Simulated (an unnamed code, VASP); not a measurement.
## One calculation of Sn, two programs

```
CELL_PARAMETERS angstrom
-2.91585 2.91585 1.57474
2.91585 -2.91585 1.57474
2.91585 2.91585 -1.57474
ATOMIC_POSITIONS crystal
Sn 0.00000 0.00000 0.00000
Sn 0.75000 0.25000 0.50000
```

Change from the starting cell: zz strain of -1 %, PAW files.

Alike in both runs: task electric field gradients; functional LDA; k mesh 15 × 15 × 15; occupations fermi-dirac, width 0.05 eV; no spin polarisation.

|  | VASP | unnamed code |
| --- | --- | --- |
| version | VASP 6.6.1 | unnamed code |
| potentials or method | VASP PAW LDA potentials, release 64 (Sn_d) | PAW with the unnamed code's default frozen-core files, scalar-relativistic |
| plane-wave cutoff (eV) | 400 | 420 |
| valence electrons in the cell | 28 | 28 |

```tsv
	VASP	unnamed code	unnamed code less VASP
pressure (GPa)	-1.3	-1.3	+0.01
traceless stress, the component that is largest in VASP (GPa)	-0.36	-0.37	-0.009
size of Vzz on the site where it differs most (V/Å²)	41.2	41.6	+0.43
```

LDA's correlation is that of Perdew and Zunger in VASP and of Perdew and Wang (1992) in the unnamed code.

How long it took:

- unnamed code: 14 s of wall time on 1 thread of an Arm Neoverse V2, started by `dft run input.yaml --threads 1 --pin off --max-ram 3072MiB --backend cpu --events-out ev --progress --plain --runs-dir out`.

Each time is that of a single run on a shared host, so it is rough. A time includes anything else that the run computed. The unnamed code was a development build. These times show the scale of the cost.
